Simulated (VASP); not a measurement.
# PbF2: elastic constants with LDA

PbF2:

```xyz
3
Lattice="0.0000 2.9637 2.9637 2.9637 0.0000 2.9637 2.9637 2.9637 0.0000" Properties=species:S:1:pos:R:3 pbc="T T T"
Pb    0.0000    0.0000    0.0000
F     4.4455    4.4455    4.4455
F     1.4818    1.4818    1.4818
```

```
Program                   : VASP 6.6.1
Task                      : elastic constants
Functional                : LDA
Potentials or basis       : VASP PAW LDA potentials, release 64 (Pb_d, F)
Cutoff                    : 600 eV
k mesh                    : 6 × 6 × 6
Occupations               : gaussian, width 0.01 eV
Spin                      : no spin polarisation
Dipole correction         : no
Ions in elastic constants : relaxed
Further INCAR settings    : ALGO = Normal; EDIFF = 1e-08; IBRION = 6; POTIM = 0.015; NSW = 1; ISIF = 3
```

The elastic constants C11, C12, C44 are 102, 47, 23 GPa. The voigt bulk modulus is 65 GPa. The highest phonon frequency at Γ, LO-TO splitting left out is 235 cm⁻¹.

Phonon frequencies in cm⁻¹ (negative: imaginary):
```tsv
q point	frequencies
(0.000, 0.000, 0.000)	0 0 0 91 91 91 235 235 235
```

Elastic tensor in Voigt notation (GPa, in the Cartesian axes of the cell as first typed):
```
102  47  47   0   0   0
 47 102  47   0   0   0
 47  47 102   0   0   0
  0   0   0  23   0   0
  0   0   0   0  23   0
  0   0   0   0   0  23
```

Clamped-ion elastic tensor (GPa):
```
102  47  47   0   0   0
 47 102  47   0   0   0
 47  47 102   0   0   0
  0   0   0  29   0   0
  0   0   0   0  29   0
  0   0   0   0   0  29
```

Run time: 12 min on 1 thread of AMD EPYC 7R43 64-Core Processor (Zen 3), with other jobs on the host, peak memory 0.23 GiB.

On the elastic constants: the cell is under a tension of 4.6 GPa (a pressure of −4.6 GPa), the mean of the first three numbers on the first "in kB" line of OUTCAR. With IBRION = 6, VASP's tables follow a convention in which the nine constants of the upper-left block (C11, C12, …, C33) lack the cell's pressure, while stability, moduli and sound speeds follow from the slopes of stress against strain, which include it. So 4.6 GPa was taken from those nine, and the others, such as C44, are unchanged. That makes C11 102 GPa in place of 107, and the Voigt bulk modulus 65 GPa in place of 70.

Caveat: the cell is under stress, which shifts elastic constants.
